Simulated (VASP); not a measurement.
# Al15ZnN15 (a cell with a defect) in VASP: further runs

The runs below take Al15ZnN15 (a cell with a defect) through single point, with PBE.

All numbers are computed with VASP 6.6.1; they aren't measurements. Logs are shortened: lines on timing, memory, paths and dates and some standing lists are left out, and cuts for length are marked.

### 1 The cell of the first run

The cell holds a defect, 31 atoms: a = 6.260 Å, b = 6.260 Å, c = 10.035 Å, α = 90.00°, β = 90.00°, γ = 120.00°.

### 2 Single point, PBE

Input file INCAR:

```
ALGO = Normal
EDIFF = 1E-6
ENCUT = 520
GGA = PE
GGA_COMPAT = F
ISIF = 2
ISMEAR = -1
LASPH = T
LCHARG = F
LREAL = Auto
LWAVE = F
NBANDS = 87
NELM = 120
PREC = Accurate
SIGMA = 0.01
```

Input file KPOINTS:

```
k-points
0
Gamma
  1 1 1
```

Input file POSCAR:

```
Al15ZnN15
1.0
    6.2595139100      0.0000000600      0.0000000000
   -3.1297570100      5.4208980300      0.0000000000
    0.0000000000      0.0000000000     10.0348065900
Al Zn N
15 1 15
Direct
    0.3235387117      0.1660141872      0.2393562824
    0.3539701263      0.1542301615      0.7488135354
    0.1688917301      0.3288993779      0.9992666934
    0.3278636266      0.6700264348      0.2456400109
    0.1561870912      0.8294577699      0.5010125462
    0.3470172120      0.6488430440      0.7417883876
    0.1680253748      0.8276879523      0.9951715472
    0.8166530826      0.1641093313      0.2461852132
    0.6566510905      0.3419280256      0.5097414638
    0.8594504777      0.1642617042      0.7510079973
    0.6684954201      0.3318536800      0.9948011365
    0.8255855488      0.6663914227      0.2470185128
    0.6548753353      0.8378692858      0.4974710728
    0.8445861081      0.6660080912      0.7521569980
    0.6667043659      0.8280959972      0.9987881590
    0.1476542783      0.3267192966      0.4743715743
    0.1562662158      0.3325838229      0.1920802342
    0.3351441771      0.1607807369      0.9408090645
    0.2356512869      0.3299257754      0.6623860600
    0.3331167328      0.6911216480      0.4318828630
    0.1595187155      0.8339099842      0.1875486073
    0.3332749671      0.6568961379      0.9393840245
    0.1737529236      0.8182788101      0.6933694175
    0.7852194527      0.1586724096      0.4346526224
    0.6551888669      0.3343374014      0.1870543277
    0.8394811061      0.1641196615      0.9458735368
    0.6933115235      0.3315609238      0.7038605016
    0.8233375646      0.6709172411      0.4428681271
    0.6603727994      0.8314216455      0.1895279179
    0.8364099722      0.6654008118      0.9427324697
    0.6819667561      0.8382559373      0.6936695728
```

Potentials or basis: VASP PAW PBE potentials, release 64 (Al, Zn, N).

Command:

```bash
$ cat potpaw_PBE.64/Al/POTCAR potpaw_PBE.64/Zn/POTCAR potpaw_PBE.64/N/POTCAR > POTCAR
$ mpirun -np 1 vasp_gam > vasp.out
```

OUTCAR:

```text
EDIFF = 1E-6
   ENCUT = 520
   GGA = PE
   ISIF = 2
   ISMEAR = -1
   LASPH = T
   LREAL = Auto
   NELM = 120
   PREC = Accurate

 ion  position               nearest neighbor table
   1  0.324  0.166  0.239-  17 1.87  25 1.87  21 1.87   3 2.96  16 2.98   7 3.06  11 3.09   8 3.09
                             4 3.12  12 3.12  12 3.14   4 3.14   8 3.17   5 3.20   9 3.26
   2  0.354  0.154  0.749-  19 1.82  27 1.89  23 1.91  18 1.93   9 2.92  11 3.00   7 3.04   5 3.05
                             6 3.12  14 3.12  10 3.13  10 3.13  14 3.14   6 3.14   3 3.18
   3  0.169  0.329  0.999-  26 1.86  22 1.88  18 1.91  17 1.94   1 2.96  10 3.00   4 3.09   6 3.11
                            11 3.12  15 3.12   7 3.13   8 3.13   7 3.13  15 3.14  11 3.14   2 3.18
   4  0.328  0.670  0.246-  20 1.87  29 1.89  21 1.89  17 1.91  16 2.96   7 3.05   8 3.08  15 3.08
                            13 3.09   3 3.09   1 3.12  12 3.13   5 3.13  12 3.13   1 3.14   8 3.18
   5  0.156  0.829  0.501-  20 1.85  28 1.90  23 1.94  14 3.03   2 3.05   9 3.09  13 3.10  12 3.12
                             4 3.13  16 3.13   6 3.15  16 3.15  13 3.16   9 3.17   1 3.20
   6  0.347  0.649  0.742-  31 1.88  23 1.92  19 1.93  22 1.99  13 2.97  10 3.04  14 3.06  15 3.11
                             3 3.11   2 3.12   2 3.14   5 3.15   7 3.20  14 3.20  10 3.22
   7  0.168  0.828  0.995-  30 1.87  18 1.89  22 1.91  21 1.93  14 3.00   2 3.04   4 3.05   1 3.06
                            11 3.12  15 3.12   3 3.13   3 3.13  12 3.14  15 3.14  11 3.14   6 3.20
   8  0.817  0.164  0.246-  29 1.89  25 1.89  24 1.90  17 1.92  16 2.91  11 3.05   4 3.08  13 3.08
                            15 3.08   1 3.09  12 3.12   3 3.13  12 3.14   1 3.17   4 3.18   9 3.22
   9  0.657  0.342  0.510-  24 1.86  28 1.91  27 1.97   2 2.92  14 3.01   5 3.09  13 3.11  16 3.14
                            13 3.15  16 3.16  12 3.17   5 3.17  10 3.18   8 3.22   1 3.26
  10  0.859  0.164  0.751-  31 1.86  27 1.87  26 1.96  19 2.23   3 3.00   6 3.04  14 3.07  15 3.09
                            13 3.11  11 3.13   2 3.13   2 3.13   9 3.18  16 3.19  14 3.19   6 3.22
  11  0.668  0.332  0.995-  30 1.88  18 1.89  26 1.90  25 1.93   2 3.00  14 3.04   8 3.05   1 3.09
                            15 3.11  12 3.11   7 3.12   3 3.12  10 3.13   3 3.14   7 3.14  15 3.15
  12  0.826  0.666  0.247-  29 1.88  25 1.90  21 1.91  28 1.97  15 3.04  11 3.11   5 3.12   8 3.12
                             1 3.12  13 3.12   4 3.13   4 3.13   7 3.14   1 3.14   8 3.14   9 3.17
  13  0.655  0.838  0.497-  24 1.86  20 1.87  28 1.90  31 1.98   6 2.97   8 3.08  16 3.08   4 3.09
                             5 3.10  10 3.11   9 3.11  12 3.12   9 3.15   5 3.16  16 3.20  14 3.22
  14  0.845  0.666  0.752-  27 1.88  23 1.88  31 1.91  30 1.91   7 3.00   9 3.01   5 3.03  11 3.04
                             6 3.06  10 3.07  15 3.09   2 3.12   2 3.14  10 3.19   6 3.20  13 3.22
  15  0.667  0.828  0.999-  30 1.89  26 1.90  22 1.90  29 1.91  12 3.04   8 3.08   4 3.08  14 3.09
                            10 3.09   6 3.11  11 3.11   3 3.12   7 3.12   3 3.14   7 3.14  11 3.15
  16  0.148  0.327  0.474-  19 1.96  24 2.01  20 2.02   8 2.91   4 2.96   1 2.98  13 3.08   5 3.13
                             9 3.14   5 3.15   9 3.16  10 3.19  13 3.20
  17  0.156  0.333  0.192-   1 1.87   4 1.91   8 1.92   3 1.94
  18  0.335  0.161  0.941-   7 1.89  11 1.89   3 1.91   2 1.93
  19  0.236  0.330  0.662-   2 1.82   6 1.93  16 1.96  10 2.23
  20  0.333  0.691  0.432-   5 1.85  13 1.87   4 1.87  16 2.02
  21  0.160  0.834  0.188-   1 1.87   4 1.89  12 1.91   7 1.93
  22  0.333  0.657  0.939-   3 1.88  15 1.90   7 1.91   6 1.99
  23  0.174  0.818  0.693-  14 1.88   2 1.91   6 1.92   5 1.94
  24  0.785  0.159  0.435-   9 1.86  13 1.86   8 1.90  16 2.01
  25  0.655  0.334  0.187-   1 1.87   8 1.89  12 1.90  11 1.93
  26  0.839  0.164  0.946-   3 1.86  15 1.90  11 1.90  10 1.96
  27  0.693  0.332  0.704-  10 1.87  14 1.88   2 1.89   9 1.97
  28  0.823  0.671  0.443-   5 1.90  13 1.90   9 1.91  12 1.97
[... 45 lines left out ...]
   TEBEG  =    0.0;   TEEND  =   0.0 temperature during run
   PSTRESS=    0.0 pullay stress
   NELECT =     132.0000    total number of electrons
   NUPDOWN=      -1.0000    fix difference up-down
   EMIN   =  10.00;   EMAX   =-10.00  energy-range for DOS
   EFERMI =   0.00;   METHOD = LEGACY
   ISMEAR =    -1;   SIGMA  =   0.01  broadening in eV -4-tet -1-fermi 0-gaus
   EFERMI_NEDOS =   21; number of points for ismear=-14 and -15
   IALGO  =     38    algorithm
   IMIX   =      4    mixing-type and parameters
     AMIX     =   0.40;   BMIX     =  1.00
     AMIX_MAG =   1.60;   BMIX_MAG =  1.00
  volume/ion in A,a.u.               =      10.98        74.12
  Fermi-wavevector in a.u.,A,eV,Ry     =   1.193693  2.255752 19.386971  1.424902
  Thomas-Fermi vector in A             =   2.329701
   LORBIT       =      0    0 simple, 1 ext, 2 COOP (PROOUT), +10 PAW based schemes
   GGA     = PE    functional components
   LHFCALC =     F    Hartree Fock is set to
   AEXX    =    0.0000 exact exchange contribution
   IVDW    =     0    specifies the selected vdW correction
   LEPSILON=     F    determine dielectric tensor
   LRPA    =     F    only Hartree local field effects (RPA)
 non-spin polarized calculation
  energy-cutoff  :      520.00
  volume of cell :      340.50
 maximum number of plane-waves:      4582
 NGX is ok and might be reduce to    48
   NGX = 23   NGY = 23   NGZ = 37

 number of electron     132.0000008 magnetization

 Free energy of the ion-electron system (eV)
  ---------------------------------------------------
  ext. energy  EPLUGINS =         0.00000000
  ---------------------------------------------------
  free energy    TOTEN  =      -212.45046184 eV

  energy without entropy =     -212.45046184  energy(sigma->0) =     -212.45046184

 E-fermi :   6.4868     XC(G=0): -10.7487

 val. band max:        6.1951945860   @ k =   0.0000   0.0000   0.0000
 cond. band min:       9.4010739728   @ k =   0.0000   0.0000   0.0000
 fundamental gap:      3.2058793868
 Fermi energy:         6.4867851989

 k-point     1 :       0.0000    0.0000    0.0000
  band No.  band energies     occupation
      1      -9.3058      2.00000
      2      -8.4844      2.00000
      3      -8.3434      2.00000
      4      -7.4673      2.00000
      5      -7.4030      2.00000
      6      -7.3970      2.00000
[... 70 lines left out ...]
     77      11.5403      0.00000
     78      11.6830      0.00000
 [bands above 78 left out]

------------------------ aborting loop because EDIFF is reached ----------------------------------------

  FORCE on cell =-STRESS in cart. coord.  units (eV):
  Direction    XX          YY          ZZ          XY          YZ          ZX
  --------------------------------------------------------------------------------------
  -------------------------------------------------------------------------------------
  Total        8.2936292     11.7538171    -10.8807924      1.2449695     -1.2200352      4.9524895
  in kB       39.0242299     55.3055423    -51.1976765      5.8579874     -5.7406635     23.3030783
  external PRESSURE =      14.3773652 kB  Pullay stress =       0.0000000 kB

 VOLUME and BASIS-vectors are now :
 -----------------------------------------------------------------------------
  energy-cutoff  :      520.00
  volume of cell :      340.50
      direct lattice vectors                 reciprocal lattice vectors
     6.259513910  0.000000060  0.000000000     0.159756813  0.092235641  0.000000000
    -3.129757010  5.420898030  0.000000000    -0.000000002  0.184471279  0.000000000
     0.000000000  0.000000000 10.034806590     0.000000000  0.000000000  0.099653141

 POSITION                                       TOTAL-FORCE (eV/Angst)
 -----------------------------------------------------------------------------------
      1.50561      0.89995      2.40189        -0.009612      0.030683     -0.014047
      1.73298      0.83607      7.51420        -0.058314      0.046455      0.061177
      0.02781      1.78293     10.02745         0.016375      0.020108     -0.060953
     -0.04475      3.63215      2.46495         0.036942     -0.028529     -0.020010
     -1.61835      4.49641      5.02756         0.094214     -0.110763     -0.036810
      0.14144      3.51731      7.44370        -0.007315      0.024446     -0.118116
[... 23 lines left out ...]
      3.15298      3.60707      9.46014         0.024451     -0.048653     -0.067541
      1.64524      4.54410      6.96084        -0.048555     -0.011832     -0.087628
 -----------------------------------------------------------------------------------
    total drift:                                0.000362     -0.001555      0.003079

  FREE ENERGIE OF THE ION-ELECTRON SYSTEM (eV)
  ---------------------------------------------------
  free  energy   TOTEN  =      -212.4504618373 eV

  energy  without entropy=     -212.4504618373  energy(sigma->0) =     -212.45046184
```

Wall time 58 s (1 thread of AMD EPYC 7R43 (Zen 3), shared host); peak memory 0.38 GiB.

What came out:

| Quantity | Value |
| --- | --- |
| Free energy | -212.4505 eV |
| Pressure | 1.4 GPa |
| Largest force | 3.346 eV/Å |
| Band gap on the k mesh | 3.21 eV |

Forces on the atoms (eV/Å):
```
Al  -0.010  0.031 -0.014
Al  -0.058  0.046  0.061
Al   0.016  0.020 -0.061
Al   0.037 -0.029 -0.020
Al   0.094 -0.111 -0.037
Al  -0.007  0.024 -0.118
Al   0.020 -0.020 -0.018
Al   0.116  0.019 -0.038
Al   0.504 -0.122 -0.359
Al   0.359  0.211 -0.554
Al   0.062 -0.035 -0.020
Al  -0.003 -0.006 -0.081
Al   0.088  0.039 -0.007
Al  -0.046 -0.011 -0.117
Al  -0.003  0.053 -0.174
Zn   0.715 -0.166  0.252
N    0.019  0.025 -0.123
N    0.044 -0.011  0.061
N   -2.290  0.166  2.433
N    0.170 -0.055  0.027
N    0.002 -0.019  0.055
N   -0.013  0.020 -0.081
N   -0.049  0.110 -0.036
N    0.386 -0.027 -0.079
N    0.065 -0.015  0.023
N    0.053  0.070 -0.333
N   -0.249 -0.092 -0.370
N   -0.012 -0.079 -0.013
N    0.013  0.023 -0.105
N    0.024 -0.049 -0.068
N   -0.049 -0.012 -0.088
```

Stress tensor (GPa, compression positive):
```
 3.90  0.59  2.33
 0.59  5.53 -0.57
 2.33 -0.57 -5.12
```

Levels at points of the mesh, in eV from the valence-band top:
```
           k point  band 64  band 65  band 66  band 67  band 68  band 69
(0.00, 0.00, 0.00)    -0.55    -0.14     0.00     3.21     3.81     4.23
```

Caveat: the k points lie up to 1.16 Å⁻¹ apart, too coarse for converged energies, forces and pressures.

### 3 Single point, PBE

Input file INCAR:

```
SYSTEM = Al15ZnN15
PREC = Accurate ; ENCUT = 520
EDIFF = 1E-6 ; ISMEAR = -1
SIGMA = 0.01 ; LREAL = Auto
LASPH = .TRUE. ; NELM = 120
ALGO = Normal ; ISIF = 2
LWAVE = .FALSE. ; LCHARG = .FALSE.
GGA = PE ; NBANDS = 87
GGA_COMPAT = .FALSE.
```

Input file KPOINTS:

```
regular mesh
0
G
  1 1 1
  0 0 0
```

Input file POSCAR:

```
Al15ZnN15
1.0
    6.2595139100      0.0000000600      0.0000000000
   -3.1297570100      5.4208980300      0.0000000000
    0.0000000000      0.0000000000     10.0348065900
Al Zn N
15 1 15
Direct
    0.3244447856      0.1634422886      0.2373594328
    0.3564538300      0.1511614817      0.7448945760
    0.1690070912      0.3268021239      0.9984555168
    0.3281387916      0.6703815420      0.2439720166
    0.1559908159      0.8331732059      0.4996494905
    0.3476516682      0.6464030424      0.7425500365
    0.1686051181      0.8272179194      0.9933142119
    0.8125534620      0.1620425152      0.2449858877
    0.6402467132      0.3467253859      0.5165247535
    0.8412972186      0.1533494902      0.7629325918
    0.6681041821      0.3324022975      0.9931065348
    0.8269710786      0.6654666681      0.2468215982
    0.6513859131      0.8349917183      0.4951521442
    0.8477914070      0.6652928960      0.7528832701
    0.6667541282      0.8243373949      1.0009474433
    0.1238306141      0.3324738784      0.4650368652
    0.1558601810      0.3305230943      0.1930227536
    0.3346685824      0.1603359766      0.9369137228
    0.3275130612      0.3204173867      0.5991810551
    0.3298134841      0.6950907321      0.4283796565
    0.1607673710      0.8333351717      0.1839148551
    0.3342564062      0.6546145971      0.9392220882
    0.1741900652      0.8121777914      0.6922187227
    0.7692525535      0.1576969257      0.4339675071
    0.6543164502      0.3340466747      0.1843116739
    0.8369410155      0.1597178078      0.9521934393
    0.7065362106      0.3350311973      0.7110491803
    0.8266079280      0.6737573609      0.4408280280
    0.6603425898      0.8291045018      0.1898764050
    0.8376044402      0.6664890079      0.9421254825
    0.6855870876      0.8372662488      0.6935669300
```

Potentials or basis: VASP PAW PBE potentials, release 64 (Al, Zn, N).

Command:

```bash
$ cat potpaw_PBE.64/Al/POTCAR potpaw_PBE.64/Zn/POTCAR potpaw_PBE.64/N/POTCAR > POTCAR
$ mpirun -np 1 vasp_gam > vasp.out
```

Wall time 64 s (1 thread of AMD EPYC 7R43 (Zen 3), shared host); peak memory 0.37 GiB.

It converged, with:

```yaml
Free_energy: -210.3195 eV
Pressure: 3.4 GPa
Largest_force: 0.068 eV/Å
Band_gap_on_the_k_mesh: 1.57 eV
```

Forces on the atoms (eV/Å):
```
Al   0.002 -0.003 -0.001
Al   0.019  0.002  0.010
Al   0.000  0.000 -0.001
Al   0.001  0.004  0.001
Al  -0.007 -0.008  0.006
Al  -0.010  0.003  0.001
Al   0.003 -0.007 -0.008
Al  -0.002 -0.007  0.001
Al  -0.002  0.012  0.005
Al  -0.006  0.012  0.006
Al   0.007 -0.001 -0.004
Al  -0.001  0.002  0.005
Al   0.004 -0.004 -0.008
Al   0.004 -0.010 -0.009
Al  -0.002  0.000 -0.003
Zn   0.007 -0.018 -0.021
N   -0.008  0.009  0.003
N   -0.002  0.003  0.009
N    0.042 -0.012  0.040
N    0.004  0.065 -0.021
N    0.001 -0.005  0.005
N   -0.002 -0.001  0.013
N   -0.015 -0.001  0.005
N   -0.030 -0.034 -0.015
N    0.009 -0.003  0.007
N    0.004  0.001  0.000
N   -0.011  0.011 -0.007
N   -0.014  0.005 -0.004
N   -0.008 -0.001 -0.002
N   -0.002 -0.004 -0.003
N    0.016 -0.013 -0.008
```

Stress tensor (GPa, compression positive):
```
 5.65  1.17  4.27
 1.17  6.44 -1.33
 4.27 -1.33 -1.85
```

Levels at points of the mesh, in eV from the valence-band top:
| k point | band 63 | band 64 | band 65 | band 66 | band 67 | band 68 | band 69 | band 70 |
| --- | --- | --- | --- | --- | --- | --- | --- | --- |
| (0.00, 0.00, 0.00) | -1.12 | -0.76 | -0.29 | 0.00 | 1.57 | 3.36 | 3.52 | 3.77 |

Caveat: the k points lie up to 1.16 Å⁻¹ apart, too coarse for converged energies, forces and pressures.

### 4 Single point, PBE

Input file INCAR:

```
SYSTEM = Al15ZnN15
  PREC = Accurate
  ENCUT = 520
  EDIFF = 1E-6
  ISMEAR = -1
  SIGMA = 0.01
  LREAL = Auto
  LASPH = .True.
  NELM = 120
  ALGO = Normal
  ISIF = 2
  LWAVE = .False.
  LCHARG = .False.
  GGA = PE
  NELECT = 130.0
  NBANDS = 87
  GGA_COMPAT = .False.
```

Input file KPOINTS:

```
Automatic mesh
0
Gamma
  1 1 1
  0 0 0
```

Input file POSCAR:

```
Al15ZnN15
1.0
    6.2595139102      0.0000000601      0.0000000000
   -3.1297570100      5.4208980298      0.0000000000
    0.0000000000      0.0000000000     10.0348065900
Al Zn N
15 1 15
Direct
    0.3328116966      0.1702252500      0.1837242768
    0.3367157309      0.1645585072      0.7575202810
    0.1559654941      0.3346269702      0.9917082323
    0.3347619700      0.6608917892      0.2450453735
    0.1671846772      0.7923617259      0.5056186885
    0.3423330529      0.6653777018      0.7529280716
    0.1661109576      0.8236352190      0.9972137870
    0.8236146843      0.1682132339      0.2447304159
    0.6987674382      0.3659392414      0.5104616760
    0.8252453713      0.1595085285      0.7532047350
    0.6784381400      0.3455463163      0.9951589173
    0.8391354790      0.6748145705      0.2460434579
    0.6667475187      0.8359874672      0.4999497259
    0.8382681398      0.6770577585      0.7492871176
    0.6680681486      0.8345609889      0.9993066599
    0.1421361600      0.3336843075      0.5167258675
    0.1556436798      0.3298741895      0.1862576691
    0.3344852130      0.1663791604      0.9608126420
    0.1624702405      0.3221223159      0.7166057488
    0.3447037019      0.6545667721      0.4361984179
    0.1708124857      0.8321573535      0.1908401416
    0.3363593296      0.6662985763      0.9417712195
    0.1799902273      0.8374547294      0.6899999300
    0.7843944709      0.1589147269      0.4368728605
    0.6701597310      0.3463656757      0.1867394525
    0.8240658346      0.1647155057      0.9417605588
    0.6654977146      0.3399728140      0.6955938911
    0.8556289912      0.6888069476      0.4437490195
    0.6678695841      0.8343294785      0.1927359035
    0.8407986742      0.6746212777      0.9378681878
    0.6676734404      0.8338992644      0.6901423467
```

Command:

```bash
$ cat potpaw_PBE.64/Al/POTCAR potpaw_PBE.64/Zn/POTCAR potpaw_PBE.64/N/POTCAR > POTCAR
$ mpirun -np 1 vasp_gam > vasp.out
```

Wall time 60 s (1 thread of AMD EPYC 7R43 (Zen 3), shared host); peak memory 0.37 GiB.

The run converged. Its results:

```
Free energy   : -225.9652 eV
Largest force : 0.065 eV/Å
```

Forces on the atoms (eV/Å):
```
Al  -0.004  0.007 -0.002
Al   0.000 -0.001 -0.005
Al   0.003 -0.003  0.001
Al  -0.002 -0.001  0.002
Al  -0.004 -0.017 -0.006
Al   0.000 -0.004 -0.005
Al  -0.001  0.000 -0.003
Al   0.002  0.005 -0.001
Al  -0.003  0.003  0.001
Al   0.006  0.006  0.000
Al  -0.002 -0.002 -0.004
Al   0.004 -0.005  0.002
Al   0.001 -0.003 -0.005
Al   0.001  0.001 -0.003
Al   0.003  0.003 -0.006
Zn   0.008 -0.028  0.000
N   -0.010  0.007  0.004
N   -0.001  0.002 -0.005
N   -0.003 -0.003  0.037
N    0.018  0.056 -0.028
N    0.000 -0.006  0.000
N    0.000 -0.003  0.004
N   -0.001  0.000  0.011
N   -0.019 -0.024 -0.024
N    0.006  0.000  0.010
N    0.002  0.000  0.003
N    0.004 -0.001  0.013
N   -0.012  0.009 -0.006
N   -0.001 -0.001  0.007
N    0.000 -0.002  0.006
N    0.002  0.006  0.000
```

Levels at points of the mesh, in eV from the Fermi level:
```tsv
k point	band 62	band 63	band 64	band 65	band 66	band 67	band 68	band 69
(0.00, 0.00, 0.00)	-0.59	-0.47	-0.39	-0.29	0.33	3.48	4.34	4.75
```

Caveat: the k points lie up to 1.16 Å⁻¹ apart, too coarse for converged energies, forces and pressures; the cell carries a net charge on a neutralising background, which shifts energy and pressure; the cell is charged against a uniform background, so pressure and absolute levels hang on convention.
